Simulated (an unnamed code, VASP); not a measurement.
LiBr in VASP and in the unnamed code

```
CELL_PARAMETERS angstrom
0.00000 2.75065 2.75065
2.75065 0.00000 2.75065
2.75065 2.75065 0.00000
ATOMIC_POSITIONS crystal
Br 0.50000 0.50000 0.50000
Li 0.00000 0.00000 0.00000
```

Alike in both runs: functional LDA; k mesh 8 × 8 × 8; occupations fermi-dirac, width 0.05 eV; no spin polarisation.

|  | VASP | unnamed code |
| --- | --- | --- |
| version | VASP 6.6.1 | unnamed code |
| potentials or method | VASP PAW LDA potentials, release 64 (Br, Li_sv) | unnamed-code PAW |
| plane-wave cutoff (eV) | 750 | 420 |
| valence electrons in the cell | 10 | 10 |
| task | single point | band structure |

```tsv
	VASP	unnamed code	unnamed code less VASP
gap on the k mesh at the Fermi level (eV)	4.66	4.64	-0.016
least direct gap on the mesh (eV)	4.66	4.64	-0.016
pressure (GPa)	-2.8	-2.8	+0.03
```

LDA's correlation is that of Perdew and Zunger in VASP and of Perdew and Wang (1992) in the unnamed code.

How long it took:

- unnamed code: 3.3 s of wall time on 2 threads of an AMD EPYC 7R43 (Zen 3), started by `dft run input.yaml --threads 2 --pin off --max-ram 5632MiB --backend cpu --events-out ev --progress --plain --runs-dir out`.

Each run was timed once on a host shared with other jobs, which can slow it. A run may also have computed things that aren't shown. The unnamed code was a development build.
